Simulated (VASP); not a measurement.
Here is a VASP 6.6.1 calculation.

File INCAR:

```
PREC = Accurate
ENCUT = 500
EDIFF = 1E-6
ISMEAR = 0
SIGMA = 0.15
LREAL = False
LASPH = True
NELM = 120
ALGO = Normal
ISIF = 2
LWAVE = False
LCHARG = False
GGA = PS
NBANDS = 14
GGA_COMPAT = False
```

Contents of KPOINTS:

```
regular mesh
0
Gamma
  20 20 20
```

POSCAR

```
TiB
1.0
    0.0000000000      2.1010000000      2.1010000000
    2.1010000000      0.0000000000      2.1010000000
    2.1010000000      2.1010000000      0.0000000000
Ti B
1 1
Direct
    0.7500000000      0.7500000000      0.7500000000
   -0.0042069656      0.0000000000      0.0000000000
```

Potentials or basis: VASP PAW PBE potentials, release 64 (Ti_sv, B).

Run with:

```sh
$ cat potpaw_PBE.64/Ti_sv/POTCAR potpaw_PBE.64/B/POTCAR > POTCAR
$ mpirun -np 1 vasp_std > vasp.out
```

Task: Estimate the largest force.

Result: 0.271 eV/Å.

Task: Estimate the band gap on the k mesh.

Result: Zero (an odd number of electrons rules out a gap without spin polarisation).

Task: Predict the pressure.

Result: 112.2 GPa.

Stress tensor (GPa, compression positive):
```
112.22   2.44   2.44
  2.44 112.17   0.02
  2.44   0.02 112.17
```

Caveat: the cell differs from its parent crystal (all B atoms moved +0.013 Å, as atom 2 towards its neighbour atom 2 (B) at 2.971 Å); the cell stands under pressure; the PAW data sets were made with another functional, which shifts forces and pressure a little; an odd number of electrons without spin polarisation forces a metal; a magnetic or distorted state may lie lower.

Time and hardware: the PBEsol single point behind this (2 atoms in its input) needed 9.6 min (wall time) on one MPI rank of virtual AMD Turin. The host was shared with other jobs.
